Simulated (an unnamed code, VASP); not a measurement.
# Two plane-wave programs on AlN

```
Al N
1.0
     3.08861    0.00000    0.00000
    -1.54431    2.67481    0.00000
     0.00000    0.00000    4.94312
Al N
2 2
Direct
  0.33333 0.66667 0.00001
  0.66667 0.33333 0.50001
  0.33333 0.66667 0.38199
  0.66667 0.33333 0.88199
```

Alike in both runs: functional LDA; k mesh 8 × 8 × 4; no spin polarisation.

The unnamed code relaxed the structure, and its values are those at the end. VASP's run is a single point on that final structure, the one shown.

|  | VASP | unnamed code |
| --- | --- | --- |
| version | VASP 6.6.1 | unnamed code |
| potentials or method | VASP PAW LDA potentials, release 64 (Al, N) | scalar-relativistic, plane waves, PAW |
| plane-wave cutoff (eV) | 520 | 420 |
| occupations | gaussian, width 0.01 eV | fixed |
| valence electrons in the cell | 16 | 16 |

VASP gave:

| Item | Value |
| --- | --- |
| gap on the k mesh at the Fermi level (eV) | 4.42 |
| least direct gap on the mesh (eV) | 4.42 |
| pressure (GPa) | 0.7 |

Problem. What did the unnamed code give for the same quantities?

Solution. gap on the k mesh at the Fermi level (eV): 4.42; least direct gap on the mesh (eV): 4.42; pressure (GPa): 0.0.

LDA's correlation is that of Perdew and Zunger in VASP and of Perdew and Wang (1992) in the unnamed code.

Run times:

|  | unnamed code | VASP |
| --- | --- | --- |
| wall time | 3.9 s | not given |
| run on | 8 threads | 1 core |
| processor | AMD EPYC 7R43 (Zen 3) | Intel Xeon 6975P-C (Granite Rapids) |
| launch command | `dft run input.yaml --threads 8 --pin off --max-ram 16384MiB --backend cpu --events-out ev --progress --plain --runs-dir out` | `mpirun -np 1 vasp_std > vasp.out` |

Each time is that of a single run on a shared host, so it is rough. The unnamed code's time covers its whole relaxation, of 8 steps. The unnamed code was a development build.
